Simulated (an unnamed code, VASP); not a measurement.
Two plane-wave programs on BaSi4

```xyz
5
Lattice="4.2591 0.0000 0.0000 0.0000 4.2591 0.0000 0.0000 0.0000 3.7853" Properties=species:S:1:pos:R:3 pbc="T T T"
Ba    2.1295    2.1295    2.8285
Si    0.6927    0.0000    2.7695
Si    3.5664    0.0000    2.7695
Si    0.0000    0.6927    2.7695
Si    0.0000    3.5664    2.7695
```

Alike in both runs: task relaxation of cell and atoms; functional PBE; k mesh 4 × 4 × 4; occupations gaussian, width 0.1 eV; no spin polarisation.

```csv
,VASP,unnamed code
version,VASP 6.6.1,unnamed code
potentials or method,"VASP PAW PBE potentials, release 64 (Ba_sv, Si), cutoff 600 eV","scalar-relativistic, plane waves, PAW"
valence electrons in the cell,26,26
```

VASP gave:

* gap on the k mesh at the Fermi level, each at its own relaxed structure (eV): none
* relaxed volume (Å³/atom): 21.69
* relaxed length of the cell vector where the two differ most in proportion (Å): 3.283

Problem. Estimate the unnamed code's values.

Solution. gap on the k mesh at the Fermi level, each at its own relaxed structure (eV): none; relaxed volume (Å³/atom): 27.27; relaxed length of the cell vector where the two differ most in proportion (Å): 4.581.

A gap of «none» marks a metal or a gap that the smearing closes. One of these differences is far larger than is usual between the two programs; its cause wasn't traced.

The k mesh is coarse, so the values compare programs but aren't converged. Spin-orbit coupling is off throughout. Noted on VASP's run: the volume moved by over 15 %.

How long it took:

- unnamed code: 92 s of wall time on 1 thread of an Arm Neoverse V1, started by `dft run input.yaml --threads 1 --pin off --max-ram 2048MiB --backend cpu --events-out ev --progress --plain --runs-dir out`.

Each time is that of a single run on a host shared with other jobs, which can slow it. The unnamed code's time covers its whole relaxation, of 21 steps. The unnamed code was a development build. These times show the scale of the cost.
